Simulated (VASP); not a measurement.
# Mg2Si (Fm-3m) in VASP: single point with HSE06

Aim: the single point of Mg2Si with HSE06.

All numbers are computed with VASP 6.6.1; they aren't measurements. Logs are shortened: lines on timing, memory, paths and dates and some standing lists are left out, and cuts for length are marked.

## (1) The cell of the first run

It takes space group Fm-3m (No. 225, cubic). The conventional cell has a = 6.325 Å, b = 6.325 Å, c = 6.325 Å, α = 90.00°, β = 90.00°, γ = 90.00°. Mg (site symmetry -43m) has 4 Si at 2.74 Å and 6 Mg at 3.16 Å within 3.6 Å. Si (site symmetry m-3m) has 8 Mg at 2.74 Å within 3.6 Å.

## (2) Single point, HSE06

POSCAR

```
Mg2Si
1.0
   12.6494980000      0.0000000000      0.0000000000
    0.0000000000     12.6494980000      0.0000000000
    0.0000000000      0.0000000000     12.6494980000
Mg Si
64 32
Direct
    0.3750000000      0.1250000000      0.1250000000
    0.3750000000      0.1250000000      0.6250000000
    0.3750000000      0.6250000000      0.1250000000
    0.3750000000      0.6250000000      0.6250000000
    0.8750000000      0.1250000000      0.1250000000
    0.8750000000      0.1250000000      0.6250000000
    0.8750000000      0.6250000000      0.1250000000
    0.8750000000      0.6250000000      0.6250000000
    0.1250000000      0.3750000000      0.1250000000
    0.1250000000      0.3750000000      0.6250000000
    0.1250000000      0.8750000000      0.1250000000
    0.1250000000      0.8750000000      0.6250000000
    0.6250000000      0.3750000000      0.1250000000
    0.6250000000      0.3750000000      0.6250000000
    0.6250000000      0.8750000000      0.1250000000
    0.6250000000      0.8750000000      0.6250000000
    0.1250000000      0.1250000000      0.3750000000
    0.1250000000      0.1250000000      0.8750000000
    0.1250000000      0.6250000000      0.3750000000
    0.1250000000      0.6250000000      0.8750000000
    0.6250000000      0.1250000000      0.3750000000
    0.6250000000      0.1250000000      0.8750000000
    0.6250000000      0.6250000000      0.3750000000
    0.6250000000      0.6250000000      0.8750000000
    0.1250000000      0.1250000000      0.1250000000
    0.1250000000      0.1250000000      0.6250000000
    0.1250000000      0.6250000000      0.1250000000
    0.1250000000      0.6250000000      0.6250000000
    0.6250000000      0.1250000000      0.1250000000
    0.6250000000      0.1250000000      0.6250000000
    0.6250000000      0.6250000000      0.1250000000
    0.6250000000      0.6250000000      0.6250000000
    0.3750000000      0.3750000000      0.3750000000
    0.3750000000      0.3750000000      0.8750000000
    0.3750000000      0.8750000000      0.3750000000
    0.3750000000      0.8750000000      0.8750000000
    0.8750000000      0.3750000000      0.3750000000
    0.8750000000      0.3750000000      0.8750000000
    0.8750000000      0.8750000000      0.3750000000
    0.8750000000      0.8750000000      0.8750000000
    0.3750000000      0.3750000000      0.1250000000
    0.3750000000      0.3750000000      0.6250000000
    0.3750000000      0.8750000000      0.1250000000
    0.3750000000      0.8750000000      0.6250000000
    0.8750000000      0.3750000000      0.1250000000
    0.8750000000      0.3750000000      0.6250000000
    0.8750000000      0.8750000000      0.1250000000
    0.8750000000      0.8750000000      0.6250000000
    0.3750000000      0.1250000000      0.3750000000
    0.3750000000      0.1250000000      0.8750000000
    0.3750000000      0.6250000000      0.3750000000
    0.3750000000      0.6250000000      0.8750000000
    0.8750000000      0.1250000000      0.3750000000
    0.8750000000      0.1250000000      0.8750000000
    0.8750000000      0.6250000000      0.3750000000
    0.8750000000      0.6250000000      0.8750000000
    0.1250000000      0.3750000000      0.3750000000
    0.1250000000      0.3750000000      0.8750000000
    0.1250000000      0.8750000000      0.3750000000
    0.1250000000      0.8750000000      0.8750000000
    0.6250000000      0.3750000000      0.3750000000
    0.6250000000      0.3750000000      0.8750000000
    0.6250000000      0.8750000000      0.3750000000
    0.6250000000      0.8750000000      0.8750000000
    0.0000000000      0.0000000000      0.0000000000
    0.0000000000      0.0000000000      0.5000000000
    0.0000000000      0.5000000000      0.0000000000
    0.0000000000      0.5000000000      0.5000000000
    0.5000000000      0.0000000000      0.0000000000
    0.5000000000      0.0000000000      0.5000000000
    0.5000000000      0.5000000000      0.0000000000
    0.5000000000      0.5000000000      0.5000000000
    0.2500000000      0.2500000000      0.0000000000
    0.2500000000      0.2500000000      0.5000000000
    0.2500000000      0.7500000000      0.0000000000
    0.2500000000      0.7500000000      0.5000000000
    0.7500000000      0.2500000000      0.0000000000
    0.7500000000      0.2500000000      0.5000000000
    0.7500000000      0.7500000000      0.0000000000
    0.7500000000      0.7500000000      0.5000000000
    0.2500000000      0.0000000000      0.2500000000
    0.2500000000      0.0000000000      0.7500000000
    0.2500000000      0.5000000000      0.2500000000
    0.2500000000      0.5000000000      0.7500000000
    0.7500000000      0.0000000000      0.2500000000
    0.7500000000      0.0000000000      0.7500000000
    0.7500000000      0.5000000000      0.2500000000
    0.7500000000      0.5000000000      0.7500000000
    0.0000000000      0.2500000000      0.2500000000
    0.0000000000      0.2500000000      0.7500000000
    0.0000000000      0.7500000000      0.2500000000
    0.0000000000      0.7500000000      0.7500000000
    0.5000000000      0.2500000000      0.2500000000
    0.5000000000      0.2500000000      0.7500000000
    0.5000000000      0.7500000000      0.2500000000
    0.5000000000      0.7500000000      0.7500000000
```

INCAR.step1

```
SYSTEM = Mg2Si
ALGO = Normal
EDIFF = 1E-5
ENCUT = 520
GGA = PE
GGA_COMPAT = .False.
ISIF = 2
ISMEAR = -1
LASPH = .True.
LCHARG = .False.
LREAL = Auto
LWAVE = .True.
NBANDS = 182
NCORE = 4
NELM = 120
PREC = Accurate
SIGMA = 0.05
```

INCAR.step2

```
SYSTEM = Mg2Si
ALGO = Normal
EDIFF = 1E-6
ENCUT = 520
GGA = PE
GGA_COMPAT = .False.
HFSCREEN = 0.2079
ISIF = 2
ISMEAR = -1
ISTART = 1
LASPH = .True.
LCHARG = .False.
LHFCALC = .True.
LREAL = Auto
LWAVE = .False.
NBANDS = 182
NCORE = 4
NELM = 120
PREC = Accurate
PRECFOCK = Fast
SIGMA = 0.05
```

KPOINTS

```
k-points
0
Gamma
  1 1 1
  0 0 0
```

Potentials or basis: VASP PAW PBE potentials, release 64 (Mg, Si).

Run with:

```sh
$ cat potpaw_PBE.64/Mg/POTCAR potpaw_PBE.64/Si/POTCAR > POTCAR
$ cp INCAR.step1 INCAR
$ mpirun -np 4 vasp_gam > vasp.out
$ cp INCAR.step2 INCAR
$ mpirun -np 4 vasp_gam > vasp.out
```

OUTCAR:

```text
SYSTEM = Mg2Si
   EDIFF = 1E-6
   ENCUT = 520
   GGA = PE
   HFSCREEN = 0.2079
   ISIF = 2
   ISMEAR = -1
   ISTART = 1
   LASPH = .True.
   LHFCALC = .True.
   LREAL = Auto
   NELM = 120
   PREC = Accurate
   PRECFOCK = Fast

 ion  position               nearest neighbor table
   1  0.375  0.125  0.125-  69 2.74  73 2.74  81 2.74  93 2.74  49 3.16  50 3.16  25 3.16  29 3.16
                            41 3.16  43 3.16
   2  0.375  0.125  0.625-  70 2.74  74 2.74  82 2.74  94 2.74  49 3.16  50 3.16  26 3.16  30 3.16
                            42 3.16  44 3.16
   3  0.375  0.625  0.125-  71 2.74  75 2.74  83 2.74  95 2.74  51 3.16  52 3.16  27 3.16  31 3.16
                            41 3.16  43 3.16
   4  0.375  0.625  0.625-  72 2.74  76 2.74  84 2.74  96 2.74  51 3.16  52 3.16  28 3.16  32 3.16
                            42 3.16  44 3.16
   5  0.875  0.125  0.125-  65 2.74  77 2.74  85 2.74  89 2.74  53 3.16  54 3.16  25 3.16  29 3.16
                            45 3.16  47 3.16
   6  0.875  0.125  0.625-  66 2.74  78 2.74  86 2.74  90 2.74  53 3.16  54 3.16  26 3.16  30 3.16
                            46 3.16  48 3.16
   7  0.875  0.625  0.125-  67 2.74  79 2.74  87 2.74  91 2.74  55 3.16  56 3.16  27 3.16  31 3.16
                            45 3.16  47 3.16
   8  0.875  0.625  0.625-  68 2.74  80 2.74  88 2.74  92 2.74  55 3.16  56 3.16  28 3.16  32 3.16
                            46 3.16  48 3.16
   9  0.125  0.375  0.125-  67 2.74  73 2.74  83 2.74  89 2.74  57 3.16  58 3.16  25 3.16  27 3.16
[... 171 lines left out ...]
  95  0.500  0.750  0.250-   3 2.74  15 2.74  23 2.74  31 2.74  35 2.74  43 2.74  51 2.74  63 2.74

  96  0.500  0.750  0.750-   4 2.74  16 2.74  24 2.74  32 2.74  36 2.74  44 2.74  52 2.74  64 2.74

  LATTYP: Found a simple cubic cell.
 ALAT       =    12.6494980000

  Lattice vectors:

 A1 = (  12.6494980000,   0.0000000000,   0.0000000000)
 A2 = (   0.0000000000,  12.6494980000,   0.0000000000)
 A3 = (   0.0000000000,   0.0000000000,  12.6494980000)

Analysis of symmetry for initial positions (statically):
=====================================================================
 Subroutine PRICEL returns following result:

  LATTYP: Found a face centered cubic cell.
 ALAT       =     6.3247490000

  Lattice vectors:

 A1 = (   3.1623745000,  -3.1623745000,   0.0000000000)
 A2 = (   3.1623745000,   0.0000000000,   3.1623745000)
 A3 = (   0.0000000000,  -3.1623745000,   3.1623745000)

  32 primitive cells build up your supercell.

 Routine SETGRP: Setting up the symmetry group for a
 simple cubic supercell.

 Subroutine GETGRP returns: Found 48 space group operations
 (whereof 48 operations were pure point group operations)
 out of a pool of 48 trial point group operations.

The static configuration has the point symmetry O_h .

Analysis of symmetry for dynamics (positions and initial velocities):
=====================================================================
 Subroutine PRICEL returns following result:

  LATTYP: Found a face centered cubic cell.
 ALAT       =     6.3247490000

  Lattice vectors:

 A1 = (   3.1623745000,  -3.1623745000,   0.0000000000)
 A2 = (   3.1623745000,   0.0000000000,   3.1623745000)
 A3 = (   0.0000000000,  -3.1623745000,   3.1623745000)

  32 primitive cells build up your supercell.

 Routine SETGRP: Setting up the symmetry group for a
[... 78 lines left out ...]
   ISPIN  =      1    spin polarized calculation?
   LNONCOLLINEAR =      F non collinear calculations
   LSORBIT =      F    spin-orbit coupling
   LASPH  =      T    aspherical Exc in radial PAW
   ENCUT  =  520.0 eV  38.22 Ry    6.18 a.u.  23.52 23.52 23.52*2*pi/ulx,y,z
   NELM   =    120;   NELMIN=  2; NELMDL=  0     # of ELM steps
   EDIFF  = 0.1E-05   stopping-criterion for ELM
   LREAL  =      T    real-space projection
   EDIFFG = 0.1E-04   stopping-criterion for IOM
   NSW    =      0    number of steps for IOM
   IBRION =     -1    ionic relax: 0-MD 1-quasi-New 2-CG
   NFREE  =      0    steps in history (QN), initial steepest desc. (CG)
   ISIF   =      2    stress and relaxation
   ISYM   =      3    0-nonsym 1-usesym 2-fastsym
   POTIM  = 0.5000    time-step for ionic-motion
   TEBEG  =    0.0;   TEEND  =   0.0 temperature during run
   PSTRESS=    0.0 pullay stress
   NELECT =     256.0000    total number of electrons
   NUPDOWN=      -1.0000    fix difference up-down
   EMIN   =  10.00;   EMAX   =-10.00  energy-range for DOS
   EFERMI =   0.00;   METHOD = LEGACY
   ISMEAR =    -1;   SIGMA  =   0.05  broadening in eV -4-tet -1-fermi 0-gaus
   EFERMI_NEDOS =   21; number of points for ismear=-14 and -15
   IALGO  =     38    algorithm
   IMIX   =      1    mixing-type and parameters
     AMIX     =   0.40;   BMIX     =  1.00
     AMIX_MAG =   1.60;   BMIX_MAG =  1.00
  volume/ion in A,a.u.               =      21.08       142.28
  Fermi-wavevector in a.u.,A,eV,Ry     =   0.821766  1.552913  9.188007  0.675299
  Thomas-Fermi vector in A             =   1.932983
   LORBIT       =      0    0 simple, 1 ext, 2 COOP (PROOUT), +10 PAW based schemes
   GGA     = PE    functional components
   LHFCALC =     T    Hartree Fock is set to
   PRECFOCK=fast      Normal, Fast or Accurate (Low or Medium for compatibility)
   ENCUT4O =  -1.0   cutoff for four orbital integrals eV
   NKREDX  =     1    reduce k-point grid by
   NKREDY  =     1    reduce k-point grid by
   NKREDZ  =     1    reduce k-point grid by
   AEXX    =    0.2500 exact exchange contribution
   HFSCREEN=    0.2079 screening length (either q_TF or 0.3 A-1)
   HFSCREENC=   0.2079 screening length for correlation (either q_TF or 0.3 A-1)
   ENCUTFOCK=  -1.0 apply spherical cutoff to Coloumb kernel
   IVDW    =     0    specifies the selected vdW correction
   LEPSILON=     F    determine dielectric tensor
   LRPA    =     F    only Hartree local field effects (RPA)
 non-spin polarized calculation
  energy-cutoff  :      520.00
  volume of cell :     2024.04
 maximum number of plane-waves:     27266
 NGX is ok and might be reduce to    96

 number of electron     255.9999993 magnetization

 Free energy of the ion-electron system (eV)
  ---------------------------------------------------
  ext. energy  EPLUGINS =         0.00000000
  ---------------------------------------------------
  free energy    TOTEN  =      -311.69929209 eV

  energy without entropy =     -311.68333496  energy(sigma->0) =     -311.69131353

 E-fermi :   3.7176     XC(G=0):  -7.3689

 val. band max:        3.4428690358   @ k =   0.0000   0.0000   0.0000
 cond. band min:       3.9924480194   @ k =   0.0000   0.0000   0.0000
 fundamental gap:      0.5495789836
 Fermi energy:         3.7176238151

 k-point     1 :       0.0000    0.0000    0.0000
  band No.  band energies     occupation
      1      -6.8419      2.00000
      2      -6.0153      2.00000
      3      -6.0153      2.00000
      4      -6.0153      2.00000
      5      -6.0153      2.00000
      6      -6.0153      2.00000
[... 132 lines left out ...]
    139       5.1824      0.00000
    140       5.1824      0.00000
 [bands above 140 left out]

------------------------ aborting loop because EDIFF is reached ----------------------------------------

  FORCE on cell =-STRESS in cart. coord.  units (eV):
  Direction    XX          YY          ZZ          XY          YZ          ZX
  --------------------------------------------------------------------------------------
  -------------------------------------------------------------------------------------
  Total        1.3271429      1.3271429      1.3271429     -0.0000000     -0.0000000      0.0000000
  in kB        1.0505299      1.0505299      1.0505299     -0.0000000     -0.0000000      0.0000000
  external PRESSURE =       1.0505299 kB  Pullay stress =       0.0000000 kB

 VOLUME and BASIS-vectors are now :
 -----------------------------------------------------------------------------
  energy-cutoff  :      520.00
  volume of cell :     2024.04
      direct lattice vectors                 reciprocal lattice vectors
    12.649498000  0.000000000  0.000000000     0.079054521  0.000000000  0.000000000
     0.000000000 12.649498000  0.000000000     0.000000000  0.079054521  0.000000000
     0.000000000  0.000000000 12.649498000     0.000000000  0.000000000  0.079054521

 POSITION                                       TOTAL-FORCE (eV/Angst)
 -----------------------------------------------------------------------------------
      4.74356      1.58119      1.58119        -0.000000      0.000000     -0.000000
      4.74356      1.58119      7.90594        -0.000000      0.000000     -0.000000
      4.74356      7.90594      1.58119         0.000000      0.000000     -0.000000
      4.74356      7.90594      7.90594        -0.000000     -0.000000     -0.000000
     11.06831      1.58119      1.58119        -0.000000      0.000000     -0.000000
     11.06831      1.58119      7.90594         0.000000      0.000000     -0.000000
[... 88 lines left out ...]
      6.32475      9.48712      3.16237         0.000000      0.000000      0.000000
      6.32475      9.48712      9.48712         0.000000      0.000000      0.000000
 -----------------------------------------------------------------------------------
    total drift:                               -0.000237     -0.000199     -0.000424

  FREE ENERGIE OF THE ION-ELECTRON SYSTEM (eV)
  ---------------------------------------------------
  free  energy   TOTEN  =      -311.6992920935 eV

  energy  without entropy=     -311.6833349594  energy(sigma->0) =     -311.69131353
```

It took 10 min on 4 MPI ranks of AMD EPYC 7R13 (Zen 3), shared host; peak memory 0.66 GiB.

Results:

| Item | Value |
| --- | --- |
| Free energy | -311.6993 eV |
| Pressure | 0.1 GPa |

Caveat: the k points lie up to 0.50 Å⁻¹ apart; the PAW data sets were made with another functional, which shifts forces and pressure a little.
